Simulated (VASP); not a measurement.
# Re (Fm-3m) in VASP: single point with HSE06

Aim: the single point of Re with HSE06.

Everything below comes from runs of VASP 6.6.1. Logs are shortened: lines on timing, memory, paths and dates and some standing lists are left out, and cuts for length are marked.

## Step 1: The cell of the first run

It takes space group Fm-3m (No. 225, cubic). Conventional cell: a = 3.881 Å, b = 3.881 Å, c = 3.881 Å, α = 90.00°, β = 90.00°, γ = 90.00°. Within 3.6 Å of Re (site symmetry m-3m) lie 12 Re at 2.74 Å.

This isn't the form of Re at room conditions, which is hcp.

## Step 2: Single point, HSE06

POSCAR

```
Re
1.0
    0.0000000000      1.9402706406      1.9402706406
    1.9402706406      0.0000000000      1.9402706406
    1.9402706406      1.9402706406      0.0000000000
Re
1
Direct
    0.0000000000      0.0000000000      0.0000000000
```

INCAR.step1

```
  PREC = Accurate
  ENCUT = 520
  EDIFF = 1E-5
  ISMEAR = 0
  SIGMA = 0.1
  LREAL = False
  LASPH = True
  NELM = 120
  ALGO = Normal
  ISIF = 2
  LWAVE = True
  GGA = PE
  NBANDS = 10
  GGA_COMPAT = False
```

INCAR.step2

```
  PREC = Accurate
  ENCUT = 520
  EDIFF = 1E-6
  ISMEAR = 0
  SIGMA = 0.1
  LREAL = False
  LASPH = True
  NELM = 120
  ALGO = Normal
  ISIF = 2
  LWAVE = False
  LCHARG = True
  GGA = PE
  LHFCALC = True
  HFSCREEN = 0.2079
  PRECFOCK = Normal
  LELF = True
  LVHAR = True
  ISTART = 1
  NBANDS = 10
  GGA_COMPAT = False
```

KPOINTS

```
regular mesh
0
Gamma
  8 8 8
```

Potentials or basis: VASP PAW PBE potentials, release 64 (Re).

On the command line:

```sh
$ cat potpaw_PBE.64/Re/POTCAR > POTCAR
$ cp INCAR.step1 INCAR
$ mpirun -np 1 vasp_std > vasp.out
$ cp INCAR.step2 INCAR
$ mpirun -np 1 vasp_std > vasp.out
```

OUTCAR:

```text
PREC = Accurate
   ENCUT = 520
   EDIFF = 1E-6
   ISMEAR = 0
   LREAL = False
   LASPH = True
   NELM = 120
   ISIF = 2
   GGA = PE
   LHFCALC = True
   HFSCREEN = 0.2079
   PRECFOCK = Normal
   ISTART = 1

 ion  position               nearest neighbor table
   1  0.000  0.000  0.000-

  LATTYP: Found a face centered cubic cell.
 ALAT       =     3.8805412812

  Lattice vectors:

 A1 = (   0.0000000000,   1.9402706406,   1.9402706406)
 A2 = (   1.9402706406,   0.0000000000,   1.9402706406)
 A3 = (   1.9402706406,   1.9402706406,   0.0000000000)

Analysis of symmetry for initial positions (statically):
=====================================================================
 Subroutine PRICEL returns:
 Original cell was already a primitive cell.

 Routine SETGRP: Setting up the symmetry group for a
 face centered cubic supercell.

 Subroutine GETGRP returns: Found 48 space group operations
 (whereof 48 operations were pure point group operations)
 out of a pool of 48 trial point group operations.

The static configuration has the point symmetry O_h .

Analysis of symmetry for dynamics (positions and initial velocities):
=====================================================================
 Subroutine PRICEL returns:
 Original cell was already a primitive cell.

 Routine SETGRP: Setting up the symmetry group for a
 face centered cubic supercell.

 Subroutine GETGRP returns: Found 48 space group operations
 (whereof 48 operations were pure point group operations)
 out of a pool of 48 trial point group operations.

The dynamic configuration has the point symmetry O_h .

 Subroutine INISYM returns: Found 48 space group operations
 (whereof 48 operations are pure point group operations),
 and found     1 'primitive' translations

----------------------------------------------------------------------------------------

                                     Primitive cell

  volume of cell :      14.6089

  direct lattice vectors                    reciprocal lattice vectors
     0.000000000  1.940270641  1.940270641    -0.257696009  0.257696009  0.257696009
     1.940270641  0.000000000  1.940270641     0.257696009 -0.257696009  0.257696009
     1.940270641  1.940270641  0.000000000     0.257696009  0.257696009 -0.257696009

  length of vectors
     2.743957055  2.743957055  2.743957055     0.446342580  0.446342580  0.446342580

  position of ions in fractional coordinates (direct lattice)
     0.000000000  0.000000000  0.000000000

  ion indices of the primitive-cell ions
   primitive index   ion index
                 1           1

----------------------------------------------------------------------------------------

 KPOINTS: regular mesh

Automatic generation of k-mesh.
 Grid dimensions read from file:
 generate k-points for:    8    8    8

 Generating k-lattice:

  Cartesian coordinates                     Fractional coordinates (reciprocal lattice)
    -0.032212001  0.032212001  0.032212001     0.125000000  0.000000000  0.000000000
     0.032212001 -0.032212001  0.032212001     0.000000000  0.125000000  0.000000000
     0.032212001  0.032212001 -0.032212001     0.000000000  0.000000000  0.125000000

  Length of vectors
     0.055792823  0.055792823  0.055792823

  Shift w.r.t. Gamma in fractional coordinates (k-lattice)
     0.000000000  0.000000000  0.000000000

 Subroutine IBZKPT returns following result:
 ===========================================

 Found     29 irreducible k-points:

 Following reciprocal coordinates:
            Coordinates               Weight
  0.000000  0.000000  0.000000      1.000000
  0.125000  0.000000  0.000000      8.000000
  0.250000  0.000000  0.000000      8.000000
  0.375000  0.000000  0.000000      8.000000
  0.500000  0.000000  0.000000      4.000000
  0.125000  0.125000  0.000000      6.000000
[... 16 lines left out ...]
  0.500000  0.250000  0.125000     48.000000
 -0.375000  0.250000  0.125000     24.000000
 [... further k-points ...]
   k-points           NKPTS =     29   k-points in BZ     NKDIM =    512   number of bands    NBANDS=     10
   number of dos      NEDOS =    301   number of ions     NIONS =      1
   total plane-waves  NPLWV =   8000
   dimension x,y,z NGX =    20 NGY =   20 NGZ =   20
   dimension x,y,z NGXF=    40 NGYF=   40 NGZF=   40
   ions per type =               1
   NGX,Y,Z   is equivalent  to a cutoff of  12.12, 12.12, 12.12 a.u.
   NGXF,Y,Z  is equivalent  to a cutoff of  24.23, 24.23, 24.23 a.u.
 SYSTEM =  unknown system
   PREC   = accura    normal or accurate (medium, high low for compatibility)
   ISTART =      1    job   : 0-new  1-cont  2-samecut
   ICHARG =      0    charge: 1-file 2-atom 10-const
   ISPIN  =      1    spin polarized calculation?
   LNONCOLLINEAR =      F non collinear calculations
   LSORBIT =      F    spin-orbit coupling
   LASPH  =      T    aspherical Exc in radial PAW
   ENCUT  =  520.0 eV  38.22 Ry    6.18 a.u.   5.10  5.10  5.10*2*pi/ulx,y,z
   NELM   =    120;   NELMIN=  2; NELMDL=  0     # of ELM steps
   EDIFF  = 0.1E-05   stopping-criterion for ELM
   LREAL  =      F    real-space projection
   EDIFFG = 0.1E-04   stopping-criterion for IOM
   NSW    =      0    number of steps for IOM
   IBRION =     -1    ionic relax: 0-MD 1-quasi-New 2-CG
   NFREE  =      0    steps in history (QN), initial steepest desc. (CG)
   ISIF   =      2    stress and relaxation
   ISYM   =      3    0-nonsym 1-usesym 2-fastsym
   POTIM  = 0.5000    time-step for ionic-motion
   TEBEG  =    0.0;   TEEND  =   0.0 temperature during run
   PSTRESS=    0.0 pullay stress
   NELECT =       7.0000    total number of electrons
   NUPDOWN=      -1.0000    fix difference up-down
   EMIN   =  10.00;   EMAX   =-10.00  energy-range for DOS
   EFERMI =   0.00;   METHOD = LEGACY
   ISMEAR =     0;   SIGMA  =   0.10  broadening in eV -4-tet -1-fermi 0-gaus
   EFERMI_NEDOS =   21; number of points for ismear=-14 and -15
   IALGO  =     38    algorithm
   IMIX   =      1    mixing-type and parameters
     AMIX     =   0.40;   BMIX     =  1.00
     AMIX_MAG =   1.60;   BMIX_MAG =  1.00
  volume/ion in A,a.u.               =      14.61        98.59
  Fermi-wavevector in a.u.,A,eV,Ry     =   1.281057  2.420847 22.328625  1.641108
  Thomas-Fermi vector in A             =   2.413449
   LORBIT       =      0    0 simple, 1 ext, 2 COOP (PROOUT), +10 PAW based schemes
   GGA     = PE    functional components
   LHFCALC =     T    Hartree Fock is set to
   PRECFOCK=normal    Normal, Fast or Accurate (Low or Medium for compatibility)
   ENCUT4O =  -1.0   cutoff for four orbital integrals eV
   NKREDX  =     1    reduce k-point grid by
   NKREDY  =     1    reduce k-point grid by
   NKREDZ  =     1    reduce k-point grid by
   AEXX    =    0.2500 exact exchange contribution
   HFSCREEN=    0.2079 screening length (either q_TF or 0.3 A-1)
   HFSCREENC=   0.2079 screening length for correlation (either q_TF or 0.3 A-1)
   ENCUTFOCK=  -1.0 apply spherical cutoff to Coloumb kernel
   IVDW    =     0    specifies the selected vdW correction
   LEPSILON=     F    determine dielectric tensor
   LRPA    =     F    only Hartree local field effects (RPA)
 non-spin polarized calculation
 Gauss-broadening in eV      SIGMA  =   0.10
  energy-cutoff  :      520.00
  volume of cell :       14.61
 maximum number of plane-waves:       411
  NGX = 16; NGY = 16; NGZ = 16

 number of electron       7.0000005 magnetization

 Free energy of the ion-electron system (eV)
  ---------------------------------------------------
  ext. energy  EPLUGINS =         0.00000000
  ---------------------------------------------------
  free energy    TOTEN  =       -14.36977628 eV

  energy without entropy =      -14.36493208  energy(sigma->0) =      -14.36735418

 E-fermi :   8.1997     XC(G=0): -11.2032

 val. band max:        7.9063468525   @ k =   0.5000   0.0000   0.0000
 cond. band min:       8.2383447376   @ k =   0.5000   0.3750   0.0000
 fundamental gap:      0.3319978851
 Fermi energy:         8.1996684252

 k-point     1 :       0.0000    0.0000    0.0000
  band No.  band energies     occupation
      1      -3.4487      2.00000
      2       5.6145      2.00000
      3       5.6145      2.00000
      4       5.6145      2.00000
      5       9.7091      0.00000
      6       9.7091      0.00000
      7      22.9046      0.00000
      8      28.9097      0.00000
      9      28.9097      0.00000
     10      28.9097      0.00000

 k-point     2 :       0.1250    0.0000    0.0000
  band No.  band energies     occupation
      1      -2.6670      2.00000
      2       5.1284      2.00000
      3       5.9855      2.00000
      4       5.9855      2.00000
      5       9.4333      0.00000
      6       9.4333      0.00000
      7      24.2703      0.00000
      8      26.3538      0.00000
      9      30.2752      0.00000
     10      30.2752      0.00000

 k-point     3 :       0.2500    0.0000    0.0000
  band No.  band energies     occupation
      1      -0.9068      2.00000
      2       4.6838      2.00000
      3       6.2293      2.00000
      4       6.2293      2.00000
      5       9.7614      0.00000
      6       9.7614      0.00000
      7      22.9951      0.00000
      8      27.0040      0.00000
      9      33.7423      0.00000
     10      33.7456      0.00000

 k-point     4 :       0.3750    0.0000    0.0000
  band No.  band energies     occupation
      1       0.0117      2.00000
      2       5.7048      2.00000
      3       5.7048      2.00000
      4       6.2207      2.00000
      5      11.4327      0.00000
      6      11.4327      0.00000
      7      20.6622      0.00000
      8      24.2057      0.00000
      9      31.6052      0.00000
     10      31.6052      0.00000
[... 222 lines left out ...]
 k-point    22 :       0.3750    0.2500    0.1250
  band No.  band energies     occupation
      1       0.7066      2.00000
      2       3.3142      2.00000
      3       5.4005      2.00000
      4       8.4149      0.00234
      5       8.4294      0.00116
      6      12.1337      0.00000
      7      24.5480      0.00000
      8      28.1403      0.00000
      9      28.5350      0.00000
     10      29.9564      0.00000

 k-point    23 :       0.5000    0.2500    0.1250
  band No.  band energies     occupation
      1       1.8004      2.00000
      2       3.8425      2.00000
      3       4.4845      2.00000
      4       7.7819      2.00000
      5      10.7606      0.00000
      6      14.3685      0.00000
      7      21.0821      0.00000
      8      26.2487      0.00000
      9      26.6927      0.00000
     10      31.9255      0.00000

 k-point    24 :      -0.3750    0.2500    0.1250
  band No.  band energies     occupation
      1       1.8764      2.00000
      2       3.5672      2.00000
      3       5.5474      2.00000
      4       7.3671      2.00000
      5      11.9006      0.00000
      6      16.1216      0.00000
      7      18.0313      0.00000
      8      25.7319      0.00000
      9      26.8815      0.00000
     10      29.6943      0.00000

 [... further k-points ...]

------------------------ aborting loop because EDIFF is reached ----------------------------------------

  FORCE on cell =-STRESS in cart. coord.  units (eV):
  Direction    XX          YY          ZZ          XY          YZ          ZX
  --------------------------------------------------------------------------------------
  -------------------------------------------------------------------------------------
  Total       -0.4455319     -0.4455319     -0.4455319      0.0000000     -0.0000000     -0.0000000
  in kB      -48.8621390    -48.8621390    -48.8621390      0.0000000     -0.0000000     -0.0000000
  external PRESSURE =     -48.8621390 kB  Pullay stress =       0.0000000 kB

 VOLUME and BASIS-vectors are now :
 -----------------------------------------------------------------------------
  energy-cutoff  :      520.00
  volume of cell :       14.61
      direct lattice vectors                 reciprocal lattice vectors
     0.000000000  1.940270641  1.940270641    -0.257696009  0.257696009  0.257696009
     1.940270641  0.000000000  1.940270641     0.257696009 -0.257696009  0.257696009
     1.940270641  1.940270641  0.000000000     0.257696009  0.257696009 -0.257696009

 POSITION                                       TOTAL-FORCE (eV/Angst)
 -----------------------------------------------------------------------------------
      0.00000      0.00000      0.00000         0.000000      0.000000      0.000000
 -----------------------------------------------------------------------------------
    total drift:                               -0.000000     -0.000000     -0.000000

  FREE ENERGIE OF THE ION-ELECTRON SYSTEM (eV)
  ---------------------------------------------------
  free  energy   TOTEN  =       -14.3697762784 eV

  energy  without entropy=      -14.3649320789  energy(sigma->0) =      -14.36735418
```

Run time: 15 min. Hardware: 1 thread of Intel Xeon 8259CL, shared host; peak memory 0.24 GiB.

What came out:

- Free energy: -14.3698 eV
- Pressure: -4.9 GPa
- Band gap on the k mesh: zero (an odd number of electrons rules out a gap without spin polarisation)

Caveat: the cell stands under tension; the PAW data sets were made with another functional, which shifts forces and pressure a little; spin-orbit coupling is left out, which moves the levels of the heavy elements.

The gap in the log of VASP goes by the Fermi energy; the results here count the filled bands.